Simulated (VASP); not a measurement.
# CuI (P1) in VASP: single point with r2SCAN

Aim: the single point of CuI with r2SCAN.

Program: VASP 6.6.1. These are calculated values, not measurements. Logs are shortened: lines on timing, memory, paths and dates and some standing lists are left out, and cuts for length are marked.

### Step 1. The cell of the first run

The typed cell holds 16 atoms: a = 8.085 Å, b = 8.085 Å, c = 8.085 Å, α = 60.00°, β = 60.00°, γ = 60.00°.

### Step 2. Single point, r2SCAN

POSCAR reads:

```
CuI
1.0
    0.0000000000      5.7168940000      5.7168940000
    5.7168940000      0.0000000000      5.7168940000
    5.7168940000      5.7168940000      0.0000000000
Cu I
8 8
Direct
    0.0012484052      0.0029125955     -0.0052608987
    0.0002615056     -0.0003089090      0.4961993348
    0.0017429045      0.4955482820      0.0004890768
    0.0017476273      0.4995632244      0.4976669149
    0.4963544890     -0.0018200442      0.0002894929
    0.5040253501     -0.0024603395      0.4992213429
    0.5018038641      0.5022147516      0.0007128871
    0.5028750752      0.5004547049      0.5021507308
    0.2491415793      0.2493096776      0.2520756901
    0.2493756225      0.2497049972      0.7487338404
    0.2525198998      0.7488222626      0.2512459563
    0.2483338855      0.7520126313      0.7501546294
    0.7495652359      0.2532159946      0.2481198707
    0.7480775400      0.2506348727      0.7503961067
    0.7516512463      0.7466018261      0.2530213959
    0.7492404967      0.7487739846      0.7497981421
```

INCAR.step1 reads:

```
ALGO = Normal ; EDIFF = 1E-4
ENCUT = 520 ; GGA = PE
ISMEAR = -1 ; LASPH = T
LCHARG = F ; LREAL = Auto
LWAVE = T ; NBANDS = 86
NELM = 100 ; PREC = Accurate
SIGMA = 0.026
```

INCAR.step2 reads:

```
ALGO = Normal ; EDIFF = 1E-7
ENCUT = 520 ; ISIF = 2
ISMEAR = -1 ; ISTART = 1
LASPH = T ; LCHARG = F
LMIXTAU = T ; LREAL = Auto
LWAVE = F ; METAGGA = R2SCAN
NBANDS = 86 ; NELM = 100
PREC = Accurate ; SIGMA = 0.026
```

KPOINTS reads:

```
k-points
0
Gamma
  2 2 2
```

Potentials or basis: VASP PAW PBE potentials, release 64 (Cu, I).

Run with:

```console
$ cat potpaw_PBE.64/Cu/POTCAR potpaw_PBE.64/I/POTCAR > POTCAR
$ cp INCAR.step1 INCAR
$ mpirun -np 1 vasp_std > vasp.out
$ cp INCAR.step2 INCAR
$ mpirun -np 1 vasp_std > vasp.out
```

OUTCAR:

```text
EDIFF = 1E-7
   ENCUT = 520
   ISIF = 2
   ISMEAR = -1
   ISTART = 1
   LASPH = T
   LREAL = Auto
   METAGGA = R2SCAN
   NELM = 100
   PREC = Accurate

 ion  position               nearest neighbor table
   1  0.001  0.003  0.995-  10 2.83  12 2.83  14 2.84  13 2.88  15 2.89  11 2.90
   2  0.000  1.000  0.496-  11 2.83   9 2.85  13 2.85  16 2.87  12 2.87  14 2.89
   3  0.002  0.496  0.000-  13 2.83  10 2.84   9 2.85  12 2.88  16 2.88  15 2.88
   4  0.002  0.500  0.498-  15 2.83   9 2.83  10 2.85  11 2.86  16 2.87  14 2.87
   5  0.496  0.998  0.000-  11 2.82  10 2.85  16 2.86   9 2.88  14 2.88  15 2.90
   6  0.504  0.998  0.499-  16 2.83  15 2.84  13 2.87  12 2.87  10 2.87   9 2.87
[... 8 lines left out ...]
  15  0.752  0.747  0.253-   4 2.83   8 2.83   6 2.84   3 2.88   1 2.89   5 2.90
  16  0.749  0.749  0.750-   7 2.82   6 2.83   5 2.86   4 2.87   2 2.87   3 2.88

  LATTYP: Found a face centered cubic cell.
 ALAT       =    11.4337880000

  Lattice vectors:

 A1 = (   0.0000000000,   5.7168940000,   5.7168940000)
 A2 = (   5.7168940000,   0.0000000000,   5.7168940000)
 A3 = (   5.7168940000,   5.7168940000,   0.0000000000)

Analysis of symmetry for initial positions (statically):
=====================================================================
 Subroutine PRICEL returns:
 Original cell was already a primitive cell.

 Routine SETGRP: Setting up the symmetry group for a
 face centered cubic supercell.

 Subroutine GETGRP returns: Found  1 space group operations
 (whereof  1 operations were pure point group operations)
 out of a pool of 48 trial point group operations.

The static configuration has the point symmetry C_1 .

Analysis of symmetry for dynamics (positions and initial velocities):
=====================================================================
 Subroutine PRICEL returns:
 Original cell was already a primitive cell.

 Routine SETGRP: Setting up the symmetry group for a
 face centered cubic supercell.

 Subroutine GETGRP returns: Found  1 space group operations
 (whereof  1 operations were pure point group operations)
 out of a pool of 48 trial point group operations.

The dynamic configuration has the point symmetry C_1 .

 Subroutine INISYM returns: Found  1 space group operations
 (whereof  1 operations are pure point group operations),
 and found     1 'primitive' translations

----------------------------------------------------------------------------------------

                                     Primitive cell

  volume of cell :     373.6891

  direct lattice vectors                    reciprocal lattice vectors
     0.000000000  5.716894000  5.716894000    -0.087460079  0.087460079  0.087460079
     5.716894000  0.000000000  5.716894000     0.087460079 -0.087460079  0.087460079
     5.716894000  5.716894000  0.000000000     0.087460079  0.087460079 -0.087460079

  length of vectors
     8.084909029  8.084909029  8.084909029     0.151485300  0.151485300  0.151485300

  position of ions in fractional coordinates (direct lattice)
     0.001248405  0.002912595  0.994739101
     0.000261506  0.999691091  0.496199335
     0.001742904  0.495548282  0.000489077
     0.001747627  0.499563224  0.497666915
     0.496354489  0.998179956  0.000289493
     0.504025350  0.997539661  0.499221343
[... 8 lines left out ...]
     0.751651246  0.746601826  0.253021396
     0.749240497  0.748773985  0.749798142

  ion indices of the primitive-cell ions
   primitive index   ion index
                 1           1
                 2           2
                 3           3
                 4           4
                 5           5
                 6           6
[... 8 lines left out ...]
                15          15
                16          16

----------------------------------------------------------------------------------------

 KPOINTS: k-points

Automatic generation of k-mesh.
 Grid dimensions read from file:
 generate k-points for:    2    2    2

 Generating k-lattice:

  Cartesian coordinates                     Fractional coordinates (reciprocal lattice)
    -0.043730039  0.043730039  0.043730039     0.500000000  0.000000000  0.000000000
     0.043730039 -0.043730039  0.043730039     0.000000000  0.500000000  0.000000000
     0.043730039  0.043730039 -0.043730039     0.000000000  0.000000000  0.500000000

  Length of vectors
     0.075742650  0.075742650  0.075742650

  Shift w.r.t. Gamma in fractional coordinates (k-lattice)
     0.000000000  0.000000000  0.000000000

 Subroutine IBZKPT returns following result:
 ===========================================

 Found      8 irreducible k-points:

 Following reciprocal coordinates:
            Coordinates               Weight
  0.000000  0.000000  0.000000      1.000000
  0.500000  0.000000  0.000000      1.000000
  0.000000  0.500000  0.000000      1.000000
  0.000000  0.000000  0.500000      1.000000
  0.500000  0.500000  0.500000      1.000000
  0.500000  0.500000  0.000000      1.000000
  0.000000  0.500000  0.500000      1.000000
  0.500000  0.000000  0.500000      1.000000
   k-points           NKPTS =      8   k-points in BZ     NKDIM =      8   number of bands    NBANDS=     86
   number of dos      NEDOS =    301   number of ions     NIONS =     16
   total plane-waves  NPLWV = 216000
   dimension x,y,z NGX =    60 NGY =   60 NGZ =   60
   dimension x,y,z NGXF=   120 NGYF=  120 NGZF=  120
   ions per type =               8   8
   NGX,Y,Z   is equivalent  to a cutoff of  12.34, 12.34, 12.34 a.u.
   NGXF,Y,Z  is equivalent  to a cutoff of  24.67, 24.67, 24.67 a.u.
 SYSTEM =  unknown system
   PREC   = accura    normal or accurate (medium, high low for compatibility)
   ISTART =      1    job   : 0-new  1-cont  2-samecut
   ICHARG =      0    charge: 1-file 2-atom 10-const
   ISPIN  =      1    spin polarized calculation?
   LNONCOLLINEAR =      F non collinear calculations
   LSORBIT =      F    spin-orbit coupling
   LASPH  =      T    aspherical Exc in radial PAW
   ENCUT  =  520.0 eV  38.22 Ry    6.18 a.u.  15.03 15.03 15.03*2*pi/ulx,y,z
   NELM   =    100;   NELMIN=  2; NELMDL=  0     # of ELM steps
   EDIFF  = 0.1E-06   stopping-criterion for ELM
   LREAL  =      T    real-space projection
   EDIFFG = 0.1E-05   stopping-criterion for IOM
   NSW    =      0    number of steps for IOM
   IBRION =     -1    ionic relax: 0-MD 1-quasi-New 2-CG
   NFREE  =      0    steps in history (QN), initial steepest desc. (CG)
   ISIF   =      2    stress and relaxation
   ISYM   =      2    0-nonsym 1-usesym 2-fastsym
   POTIM  = 0.5000    time-step for ionic-motion
   TEBEG  =    0.0;   TEEND  =   0.0 temperature during run
   PSTRESS=    0.0 pullay stress
   NELECT =     144.0000    total number of electrons
   NUPDOWN=      -1.0000    fix difference up-down
   EMIN   =  10.00;   EMAX   =-10.00  energy-range for DOS
   EFERMI =   0.00;   METHOD = LEGACY
   ISMEAR =    -1;   SIGMA  =   0.03  broadening in eV -4-tet -1-fermi 0-gaus
   EFERMI_NEDOS =   21; number of points for ismear=-14 and -15
   IALGO  =     38    algorithm
   IMIX   =      4    mixing-type and parameters
     AMIX     =   0.40;   BMIX     =  1.00
     AMIX_MAG =   1.60;   BMIX_MAG =  1.00
  volume/ion in A,a.u.               =      23.36       157.61
  Fermi-wavevector in a.u.,A,eV,Ry     =   1.191312  2.251253 19.309719  1.419224
  Thomas-Fermi vector in A             =   2.327377
   LORBIT       =      0    0 simple, 1 ext, 2 COOP (PROOUT), +10 PAW based schemes
   METAGGA = R2SCAN    functional components
   LHFCALC =     F    Hartree Fock is set to
   AEXX    =    0.0000 exact exchange contribution
   IVDW    =     0    specifies the selected vdW correction
   LEPSILON=     F    determine dielectric tensor
   LRPA    =     F    only Hartree local field effects (RPA)
 non-spin polarized calculation
  energy-cutoff  :      520.00
  volume of cell :      373.69
 maximum number of plane-waves:     10086
   NGX = 31   NGY = 31   NGZ = 31

 number of electron     144.0000027 magnetization

 Free energy of the ion-electron system (eV)
  ---------------------------------------------------
  ext. energy  EPLUGINS =         0.00000000
  ---------------------------------------------------
  free energy    TOTEN  =      -282.30864057 eV

  energy without entropy =     -282.27163816  energy(sigma->0) =     -282.29013936

 E-fermi :   6.0764     XC(G=0): -10.5189

 val. band max:        6.0674889631   @ k =   0.0000   0.0000   0.0000
 cond. band min:       6.0775404342   @ k =   0.0000   0.0000   0.0000
 fundamental gap:      0.0100514711
 Fermi energy:         6.0763828943

 k-point     1 :       0.0000    0.0000    0.0000
  band No.  band energies     occupation
      1      -8.6966      2.00000
      2      -7.6987      2.00000
      3      -7.6960      2.00000
      4      -7.6935      2.00000
      5      -7.6915      2.00000
      6      -7.4618      2.00000
[... 76 lines left out ...]
     83      10.8257      0.00000
     84      10.9011      0.00000

 k-point     2 :       0.5000    0.0000    0.0000
  band No.  band energies     occupation
      1      -8.2548      2.00000
      2      -8.2520      2.00000
      3      -7.6107      2.00000
      4      -7.5996      2.00000
      5      -7.5884      2.00000
      6      -7.5828      2.00000
[... 511 lines left out ...]
     83      11.6971      0.00000
     84      11.7134      0.00000

 k-point     8 :       0.5000    0.0000    0.5000
  band No.  band energies     occupation
      1      -8.1259      2.00000
      2      -8.1205      2.00000
      3      -7.7627      2.00000
      4      -7.7574      2.00000
      5      -7.7448      2.00000
      6      -7.7363      2.00000
[... 76 lines left out ...]
     83      11.6992      0.00000
     84      11.7071      0.00000
 [bands above 84 left out]

------------------------ aborting loop because EDIFF is reached ----------------------------------------

  FORCE on cell =-STRESS in cart. coord.  units (eV):
  Direction    XX          YY          ZZ          XY          YZ          ZX
  --------------------------------------------------------------------------------------
  -------------------------------------------------------------------------------------
  Total       -0.0640503     -0.1449785     -0.1384014     -0.0044976      0.0058080     -0.0027595
  in kB       -0.2746131     -0.6215895     -0.5933906     -0.0192832      0.0249014     -0.0118312
  external PRESSURE =      -0.4965311 kB  Pullay stress =       0.0000000 kB

 VOLUME and BASIS-vectors are now :
 -----------------------------------------------------------------------------
  energy-cutoff  :      520.00
  volume of cell :      373.69
      direct lattice vectors                 reciprocal lattice vectors
     0.000000000  5.716894000  5.716894000    -0.087460079  0.087460079  0.087460079
     5.716894000  0.000000000  5.716894000     0.087460079 -0.087460079  0.087460079
     5.716894000  5.716894000  0.000000000     0.087460079  0.087460079 -0.087460079

 POSITION                                       TOTAL-FORCE (eV/Angst)
 -----------------------------------------------------------------------------------
      5.70347      5.69395      0.02379         0.009786      0.017630     -0.024154
      8.55185      2.83821      5.71662         0.030559      0.025242      0.005526
      2.83579      0.01276      2.84296         0.017195     -0.002049      0.036822
      5.70106      2.85510      2.86594         0.011779      0.000995     -0.019608
      5.70814      2.83926      8.54410         0.005524      0.018516      0.039388
      8.55682      5.73545      8.58429         0.001698     -0.023633     -0.013099
[... 8 lines left out ...]
      5.71474      5.74361      8.56535         0.031579      0.002275      0.098601
      8.56718      8.56984      8.56399         0.027488     -0.021746      0.077734
 -----------------------------------------------------------------------------------
    total drift:                                0.026899     -0.016278     -0.010219

  FREE ENERGIE OF THE ION-ELECTRON SYSTEM (eV)
  ---------------------------------------------------
  free  energy   TOTEN  =      -282.3086405652 eV

  energy  without entropy=     -282.2716381569  energy(sigma->0) =     -282.29013936
```

Run time: 81 min. Hardware: 1 thread of Intel Xeon 8259CL, shared host; peak memory 0.65 GiB.

What came out:

| Item | Value |
| --- | --- |
| Free energy | -282.3086 eV |
| Pressure | 0.0 GPa |
| Largest force | 0.158 eV/Å |
| Band gap on the k mesh | zero (filled and empty bands touch) |

Forces on the atoms (eV/Å):
```
Cu   0.010  0.018 -0.024
Cu   0.031  0.025  0.006
Cu   0.017 -0.002  0.037
Cu   0.012  0.001 -0.020
Cu   0.006  0.019  0.039
Cu   0.002 -0.024 -0.013
Cu  -0.032 -0.032 -0.035
Cu  -0.007 -0.020 -0.007
I   -0.049  0.023  0.035
I    0.016 -0.036  0.005
I    0.017 -0.003  0.080
I    0.038  0.031 -0.110
I   -0.111  0.060 -0.015
I   -0.007 -0.040 -0.153
I    0.032  0.002  0.099
I    0.027 -0.022  0.078
```

Levels at points of the mesh, in eV from the Fermi level:
```
           k point  band 68  band 69  band 70  band 71  band 72  band 73  band 74  band 75  band 76  band 77
(0.00, 0.00, 0.00)    -0.02    -0.02    -0.02    -0.02    -0.02    -0.02    -0.01     0.00     1.57     3.31
(0.50, 0.00, 0.00)    -1.08    -0.66    -0.65    -0.65    -0.65     1.96     1.98     1.99     2.00     2.01
(0.00, 0.50, 0.00)    -1.09    -0.67    -0.65    -0.65    -0.64     1.98     1.98     2.00     2.00     2.01
(0.00, 0.00, 0.50)    -1.09    -0.67    -0.66    -0.64    -0.63     1.97     1.98     1.99     2.00     2.01
(0.50, 0.50, 0.50)    -1.09    -0.66    -0.66    -0.64    -0.64     1.96     1.97     1.98     2.01     2.02
(0.50, 0.50, 0.00)    -1.27    -0.16    -0.16    -0.15    -0.15     2.48     2.50     2.93     2.93     3.57
(0.00, 0.50, 0.50)    -1.28    -0.17    -0.16    -0.15    -0.15     2.49     2.49     2.93     2.93     3.56
(0.50, 0.00, 0.50)    -1.27    -0.17    -0.16    -0.15    -0.15     2.49     2.49     2.93     2.93     3.55
```

Caveat: the k points lie up to 0.48 Å⁻¹ apart; the atoms stand as in a frame of molecular dynamics; the structure was generated, so it needn't be the stable form of CuI; semilocal functionals underestimate gaps, and a narrow one can read as zero; the PAW data sets were made with another functional, which shifts forces and pressure a little; spin-orbit coupling is left out, which moves the levels of the heavy elements.
